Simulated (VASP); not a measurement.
# AlBAs2: single point with PBE

The system is AlBAs2.

```
B As Al
1.0
     3.66088    0.00000    0.00000
     0.00000    3.66088    0.00000
     0.00000    0.00000    5.41298
B As Al
1 2 1
Direct
  0.00000 0.00000 0.00000
  0.00000 0.50000 0.21287
  0.50000 0.00000 0.78713
  0.50000 0.50000 0.50000
```

```json
{
  "Program": "VASP 6.6.1",
  "Task": "single point",
  "Functional": "PBE",
  "Potentials or basis": "VASP PAW PBE potentials, release 64 (B, As, Al)",
  "Cutoff": "500 eV",
  "k mesh": "6 × 6 × 4",
  "Occupations": "gaussian, width 0.01 eV",
  "Spin": "no spin polarisation"
}
```

```yaml
Pressure: 2.1 GPa
Largest_force: 0.141 eV/Å
Band_gap_on_the_k_mesh: 0.69 eV (least direct gap 0.72 eV)
```

Forces in eV/Å, atoms in the order of the input:
```
B    0.000  0.000  0.000
As   0.000  0.000 -0.141
As   0.000  0.000  0.141
Al   0.000  0.000  0.000
```

Stress tensor (GPa, compression positive):
```
2.06 0.00 0.00
0.00 2.06 0.00
0.00 0.00 2.32
```

Levels at points of the mesh, in eV from the valence-band top:
```tsv
k point	band 4	band 5	band 6	band 7	band 8	band 9	band 10	band 11	band 12	band 13
(0.00, 0.00, 0.00)	-3.56	-3.56	-0.47	0.00	0.00	0.72	0.78	3.09	3.22	3.25
(0.50, 0.00, 0.00)	-5.21	-4.72	-3.94	-2.53	-0.73	2.01	3.66	4.15	4.96	5.56
(0.50, 0.50, 0.00)	-6.18	-3.89	-3.56	-3.56	-2.91	0.86	0.86	1.20	1.49	8.75
(0.00, 0.00, 0.50)	-3.97	-3.24	-3.24	-1.08	-1.08	1.12	1.52	3.38	4.26	5.35
(0.50, 0.00, 0.50)	-7.03	-2.47	-1.81	-1.74	-0.64	0.69	2.32	3.38	4.08	4.27
(0.50, 0.50, 0.50)	-5.46	-4.58	-4.52	-4.23	-4.23	3.91	3.91	4.00	5.20	5.29
```

Wall time 26 s on 1 thread of Intel(R) Xeon(R) Processor (Emerald Rapids) (shared host), peak memory 0.19 GiB.

Caveat: semilocal functionals underestimate gaps, and a narrow one can read as zero. A k mesh can miss the band edges.
